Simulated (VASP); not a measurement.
# Pt in VASP: single point with PBEsol

Aim: the single point of Pt with PBEsol.

All numbers are computed with VASP 6.6.1; they aren't measurements. Logs are shortened: lines on timing, memory, paths and dates and some standing lists are left out, and cuts for length are marked.

## (1) The cell of the first run

The cell holds a slab with vacuum, 3 atoms: a = 2.770 Å, b = 2.770 Å, c = 20.052 Å, α = 90.00°, β = 90.00°, γ = 120.00°.

## (2) Single point, PBEsol

The input, INCAR:

```
SYSTEM = Pt
PREC = Accurate
ENCUT = 400
EDIFF = 1E-6
ISMEAR = 0
SIGMA = 0.1
LREAL = .False.
LASPH = .True.
NELM = 120
ALGO = Normal
ISIF = 2
LWAVE = .False.
LCHARG = .False.
LDIPOL = .True.
IDIPOL = 3
DIPOL = 0.5 0.5 0.313
GGA = PS
NBANDS = 22
GGA_COMPAT = .False.
NELMDL = -8
```

The input, KPOINTS:

```
regular mesh
0
Gamma
  12 12 1
  0 0 0
```

The input, POSCAR:

```
Pt
1.0
    2.7704873136      0.0000000000      0.0000000000
   -1.3852436568      2.3993123945      0.0000000000
    0.0000000000      0.0000000000     20.0517698316
Pt
3
Direct
    0.6666666667      0.3333333333      0.1994836383
    0.3333333333      0.6666666667      0.3129860843
    0.0000000000      0.0000000000      0.4264845399
```

Potentials or basis: VASP PAW PBE potentials, release 64 (Pt).

On the command line:

```
cat potpaw_PBE.64/Pt/POTCAR > POTCAR
mpirun -np 1 vasp_std > vasp.out
```

OUTCAR:

```text
SYSTEM = Pt
   PREC = Accurate
   ENCUT = 400
   EDIFF = 1E-6
   ISMEAR = 0
   LREAL = .False.
   LASPH = .True.
   NELM = 120
   ISIF = 2
   GGA = PS
   NELMDL = -8

 ion  position               nearest neighbor table
   1  0.667  0.333  0.199-   2 2.78   2 2.78   2 2.78
   2  0.333  0.667  0.313-   3 2.78   3 2.78   3 2.78   1 2.78   1 2.78   1 2.78
   3  0.000  0.000  0.426-   2 2.78   2 2.78   2 2.78

  LATTYP: Found a hexagonal cell.
 ALAT       =     2.7704873136
 C/A-ratio  =     7.2376327923

  Lattice vectors:

 A1 = (   2.7704873136,   0.0000000000,   0.0000000000)
 A2 = (  -1.3852436568,   2.3993123945,   0.0000000000)
 A3 = (   0.0000000000,   0.0000000000,  20.0517698316)

Analysis of symmetry for initial positions (statically):
=====================================================================
 Subroutine PRICEL returns:
 Original cell was already a primitive cell.

 Routine SETGRP: Setting up the symmetry group for a
 hexagonal supercell.

 Subroutine GETGRP returns: Found 12 space group operations
 (whereof  6 operations were pure point group operations)
 out of a pool of 24 trial point group operations.

The static configuration has the point symmetry C_3v.
 The point group associated with its full space group is D_3d.

Analysis of symmetry for dynamics (positions and initial velocities):
=====================================================================
 Subroutine PRICEL returns:
 Original cell was already a primitive cell.

 Routine SETGRP: Setting up the symmetry group for a
 hexagonal supercell.

 Subroutine GETGRP returns: Found 12 space group operations
 (whereof  6 operations were pure point group operations)
 out of a pool of 24 trial point group operations.

The dynamic configuration has the point symmetry C_3v.
 The point group associated with its full space group is D_3d.

 Subroutine INISYM returns: Found 12 space group operations
 (whereof  6 operations are pure point group operations),
 and found     1 'primitive' translations

----------------------------------------------------------------------------------------

                                     Primitive cell

  volume of cell :     133.2894

  direct lattice vectors                    reciprocal lattice vectors
     2.770487314  0.000000000  0.000000000     0.360947330  0.208393038  0.000000000
    -1.385243657  2.399312394  0.000000000     0.000000000  0.416786077  0.000000000
     0.000000000  0.000000000 20.051769832     0.000000000  0.000000000  0.049870910

  length of vectors
     2.770487314  2.770487314 20.051769832     0.416786077  0.416786077  0.049870910

  position of ions in fractional coordinates (direct lattice)
     0.666666667  0.333333333  0.199483638
     0.333333333  0.666666667  0.312986084
     0.000000000  0.000000000  0.426484540

  ion indices of the primitive-cell ions
   primitive index   ion index
                 1           1
                 2           2
                 3           3

----------------------------------------------------------------------------------------

 KPOINTS: regular mesh

Automatic generation of k-mesh.
 Grid dimensions read from file:
 generate k-points for:   12   12    1

 Generating k-lattice:

  Cartesian coordinates                     Fractional coordinates (reciprocal lattice)
     0.030078944  0.017366087  0.000000000     0.083333333  0.000000000  0.000000000
     0.000000000  0.034732173  0.000000000     0.000000000  0.083333333  0.000000000
     0.000000000  0.000000000  0.049870910     0.000000000  0.000000000  1.000000000

  Length of vectors
     0.034732173  0.034732173  0.049870910

  Shift w.r.t. Gamma in fractional coordinates (k-lattice)
     0.000000000  0.000000000  0.000000000

 Subroutine IBZKPT returns following result:
 ===========================================

 Found     19 irreducible k-points:

 Following reciprocal coordinates:
            Coordinates               Weight
  0.000000  0.000000  0.000000      1.000000
  0.083333  0.000000  0.000000      6.000000
  0.166667  0.000000  0.000000      6.000000
  0.250000  0.000000  0.000000      6.000000
  0.333333  0.000000  0.000000      6.000000
  0.416667  0.000000  0.000000      6.000000
[... 11 lines left out ...]
  0.333333  0.250000  0.000000     12.000000
  0.333333  0.333333  0.000000      2.000000
   k-points           NKPTS =     19   k-points in BZ     NKDIM =     19   number of bands    NBANDS=     22
   number of dos      NEDOS =    301   number of ions     NIONS =      3
   total plane-waves  NPLWV =  45360
   dimension x,y,z NGX =    18 NGY =   18 NGZ =  140
   dimension x,y,z NGXF=    36 NGYF=   36 NGZF=  280
   ions per type =               3
   NGX,Y,Z   is equivalent  to a cutoff of  10.80, 10.80, 11.61 a.u.
   NGXF,Y,Z  is equivalent  to a cutoff of  21.60, 21.60, 23.21 a.u.
 SYSTEM =  Pt
   PREC   = accura    normal or accurate (medium, high low for compatibility)
   ISTART =      0    job   : 0-new  1-cont  2-samecut
   ICHARG =      2    charge: 1-file 2-atom 10-const
   ISPIN  =      1    spin polarized calculation?
   LNONCOLLINEAR =      F non collinear calculations
   LSORBIT =      F    spin-orbit coupling
   LASPH  =      T    aspherical Exc in radial PAW
   ENCUT  =  400.0 eV  29.40 Ry    5.42 a.u.   4.52  4.52 32.70*2*pi/ulx,y,z
   NELM   =    120;   NELMIN=  2; NELMDL= -8     # of ELM steps
   EDIFF  = 0.1E-05   stopping-criterion for ELM
   LREAL  =      F    real-space projection
   EDIFFG = 0.1E-04   stopping-criterion for IOM
   NSW    =      0    number of steps for IOM
   IBRION =     -1    ionic relax: 0-MD 1-quasi-New 2-CG
   NFREE  =      0    steps in history (QN), initial steepest desc. (CG)
   ISIF   =      2    stress and relaxation
   ISYM   =      2    0-nonsym 1-usesym 2-fastsym
   POTIM  = 0.5000    time-step for ionic-motion
   TEBEG  =    0.0;   TEEND  =   0.0 temperature during run
   PSTRESS=    0.0 pullay stress
   NELECT =      30.0000    total number of electrons
   NUPDOWN=      -1.0000    fix difference up-down
   EMIN   =  10.00;   EMAX   =-10.00  energy-range for DOS
   EFERMI =   0.00;   METHOD = LEGACY
   ISMEAR =     0;   SIGMA  =   0.10  broadening in eV -4-tet -1-fermi 0-gaus
   EFERMI_NEDOS =   21; number of points for ismear=-14 and -15
   IALGO  =     38    algorithm
   IMIX   =      4    mixing-type and parameters
     AMIX     =   0.40;   BMIX     =  1.00
     AMIX_MAG =   1.60;   BMIX_MAG =  1.00
  volume/ion in A,a.u.               =      44.43       299.83
  Fermi-wavevector in a.u.,A,eV,Ry     =   0.995826  1.881838 13.492475  0.991669
  Thomas-Fermi vector in A             =   2.127872
   LORBIT       =      0    0 simple, 1 ext, 2 COOP (PROOUT), +10 PAW based schemes
   GGA     = PS    functional components
   LHFCALC =     F    Hartree Fock is set to
   AEXX    =    0.0000 exact exchange contribution
   IVDW    =     0    specifies the selected vdW correction
   LEPSILON=     F    determine dielectric tensor
   LRPA    =     F    only Hartree local field effects (RPA)
 non-spin polarized calculation
 Gauss-broadening in eV      SIGMA  =   0.10
  energy-cutoff  :      400.00
  volume of cell :      133.29
 maximum number of plane-waves:      2464
   NGX =  9   NGY =  9   NGZ = 65

 dipolmoment           0.000000      0.000000      0.000540 electrons x Angstroem

 number of electron      30.0000010 magnetization

 dipolmoment           0.000000      0.000000     -0.000215 electrons x Angstroem

 Free energy of the ion-electron system (eV)
  ---------------------------------------------------
  ext. energy  EPLUGINS =         0.00000000
  ---------------------------------------------------
  free energy    TOTEN  =       -19.33840640 eV

  energy without entropy =      -19.29846204  energy(sigma->0) =      -19.31843422

 E-fermi :  -0.2238     XC(G=0):  -5.5516

 val. band max:       -0.2366269247   @ k =   0.4167   0.0833   0.0000
 cond. band min:      -0.2219190627   @ k =   0.4167   0.0000   0.0000
 fundamental gap:      0.0147078620
 Fermi energy:        -0.2238426609

 k-point     1 :       0.0000    0.0000    0.0000
  band No.  band energies     occupation
      1      -9.5021      2.00000
      2      -7.6980      2.00000
      3      -7.2342      2.00000
      4      -3.9003      2.00000
      5      -3.7808      2.00000
      6      -3.7808      2.00000
[... 14 lines left out ...]
     21       5.7721      0.00000
     22       6.5355      0.00000

 k-point     2 :       0.0833    0.0000    0.0000
  band No.  band energies     occupation
      1      -9.2578      2.00000
      2      -7.4511      2.00000
      3      -6.9991      2.00000
      4      -4.0075      2.00000
      5      -3.9093      2.00000
      6      -3.7410      2.00000
[... 14 lines left out ...]
     21       5.9698      0.00000
     22       6.6825      0.00000

 k-point     3 :       0.1667    0.0000    0.0000
  band No.  band energies     occupation
      1      -8.5801      2.00000
      2      -6.8107      2.00000
      3      -6.3917      2.00000
      4      -4.4699      2.00000
      5      -4.2419      2.00000
      6      -3.8792      2.00000
[... 14 lines left out ...]
     21       6.5605      0.00000
     22       7.1215      0.00000

 k-point     4 :       0.2500    0.0000    0.0000
  band No.  band energies     occupation
      1      -7.6834      2.00000
      2      -6.2634      2.00000
      3      -5.8497      2.00000
      4      -4.9590      2.00000
      5      -4.4682      2.00000
      6      -3.8058      2.00000
[... 14 lines left out ...]
     21       7.5187      0.00000
     22       7.8763      0.00000

 k-point     5 :       0.3333    0.0000    0.0000
  band No.  band energies     occupation
      1      -7.0169      2.00000
      2      -6.2917      2.00000
      3      -5.8823      2.00000
      4      -5.4501      2.00000
      5      -4.2853      2.00000
      6      -3.8336      2.00000
[... 14 lines left out ...]
     21       8.6741      0.00000
     22       8.9936      0.00000

 k-point     6 :       0.4167    0.0000    0.0000
  band No.  band energies     occupation
      1      -6.8376      2.00000
      2      -6.4835      2.00000
      3      -6.0283      2.00000
      4      -5.8023      2.00000
      5      -4.3755      2.00000
      6      -3.9467      2.00000
[... 14 lines left out ...]
     21       8.1104      0.00000
     22       9.2577      0.00000

 k-point     7 :       0.5000    0.0000    0.0000
  band No.  band energies     occupation
      1      -6.8410      2.00000
      2      -6.5642      2.00000
      3      -6.0722      2.00000
      4      -5.9381      2.00000
      5      -4.4185      2.00000
      6      -4.0469      2.00000
[... 199 lines left out ...]
      6      -3.9672      2.00000
[... 14 lines left out ...]
     21       8.5713      0.00000
     22       9.2723      0.00000

 k-point    16 :       0.4167    0.1667    0.0000
  band No.  band energies     occupation
      1      -6.1512      2.00000
      2      -6.0606      2.00000
      3      -5.7145      2.00000
      4      -5.1761      2.00000
      5      -4.5031      2.00000
      6      -3.8188      2.00000
[... 14 lines left out ...]
     21       7.4691      0.00000
     22       9.5411      0.00000

 k-point    17 :       0.2500    0.2500    0.0000
  band No.  band energies     occupation
      1      -5.8188      2.00000
      2      -5.7516      2.00000
      3      -5.2435      2.00000
      4      -4.8198      2.00000
      5      -4.4605      2.00000
      6      -4.2551      2.00000
[... 14 lines left out ...]
     21       8.1293      0.00000
     22       9.4794      0.00000

 k-point    18 :       0.3333    0.2500    0.0000
  band No.  band energies     occupation
      1      -5.6945      2.00000
      2      -5.6057      2.00000
      3      -5.2314      2.00000
      4      -4.8873      2.00000
      5      -4.4171      2.00000
      6      -4.1337      2.00000
[... 14 lines left out ...]
     21       7.8327      0.00000
     22       8.8932      0.00000

 k-point    19 :       0.3333    0.3333    0.0000
  band No.  band energies     occupation
      1      -5.4047      2.00000
      2      -5.2968      2.00000
      3      -5.2950      2.00000
      4      -4.7031      2.00000
      5      -4.7026      2.00000
      6      -3.7231      2.00000
[... 14 lines left out ...]
     21       7.1922      0.00000
     22       9.3130      0.00000

------------------------ aborting loop because EDIFF is reached ----------------------------------------

 vacuum level on the upper side and lower side of the slab       (xc-potential included)        -0.011        -0.007

  FORCE on cell =-STRESS in cart. coord.  units (eV):
  Direction    XX          YY          ZZ          XY          YZ          ZX
  --------------------------------------------------------------------------------------
  -------------------------------------------------------------------------------------
  Total       -5.2565880     -5.2565880     -0.0946373      0.0000000      0.0000000      0.0000000
  in kB      -63.1857063    -63.1857063     -1.1375674      0.0000000      0.0000000      0.0000000
  external PRESSURE =     -42.5029933 kB  Pullay stress =       0.0000000 kB

 VOLUME and BASIS-vectors are now :
 -----------------------------------------------------------------------------
  energy-cutoff  :      400.00
  volume of cell :      133.29
      direct lattice vectors                 reciprocal lattice vectors
     2.770487314  0.000000000  0.000000000     0.360947330  0.208393038  0.000000000
    -1.385243657  2.399312394  0.000000000     0.000000000  0.416786077  0.000000000
     0.000000000  0.000000000 20.051769832     0.000000000  0.000000000  0.049870910

 POSITION                                       TOTAL-FORCE (eV/Angst)
 -----------------------------------------------------------------------------------
      1.38524      0.79977      4.00000         0.000000     -0.000000      0.016678
     -0.00000      1.59954      6.27592        -0.000000      0.000000     -0.000000
      0.00000      0.00000      8.55177        -0.000000      0.000000     -0.016678
 -----------------------------------------------------------------------------------
    total drift:                               -0.000000     -0.000000     -0.032911

  FREE ENERGIE OF THE ION-ELECTRON SYSTEM (eV)
  ---------------------------------------------------
  free  energy   TOTEN  =       -19.3384064039 eV

  energy  without entropy=      -19.2984620352  energy(sigma->0) =      -19.31843422

 vacuum level on the upper side and lower side of the slab         5.709         5.713
```

Run time: 52 s. Hardware: 1 thread of Intel Xeon 8481C, shared host; peak memory 0.2 GiB.

Results:

| Property | Result |
| --- | --- |
| Free energy | -19.3384 eV |
| Largest force | 0.017 eV/Å |
| Band gap on the k mesh | zero (bands 15 and 16 overlap by 1.36 eV) |

Forces in eV/Å, atoms in the order of the input:
```
Pt   0.000  0.000  0.017
Pt   0.000  0.000  0.000
Pt   0.000  0.000 -0.017
```

Levels at points of the mesh, in eV from the Fermi level:
```tsv
k point	band 11	band 12	band 13	band 14	band 15	band 16	band 17	band 18	band 19	band 20
(0.00, 0.00, 0.00)	-2.97	-1.40	-1.40	-0.75	-0.68	-0.68	0.01	0.01	0.79	5.54
(0.50, 0.00, 0.00)	-0.14	-0.10	0.22	0.59	0.64	1.13	2.88	2.89	6.08	6.25
```

Caveat: the PAW data sets were made with another functional, which shifts forces and pressure a little; spin-orbit coupling is left out, which moves the levels of the heavy elements.
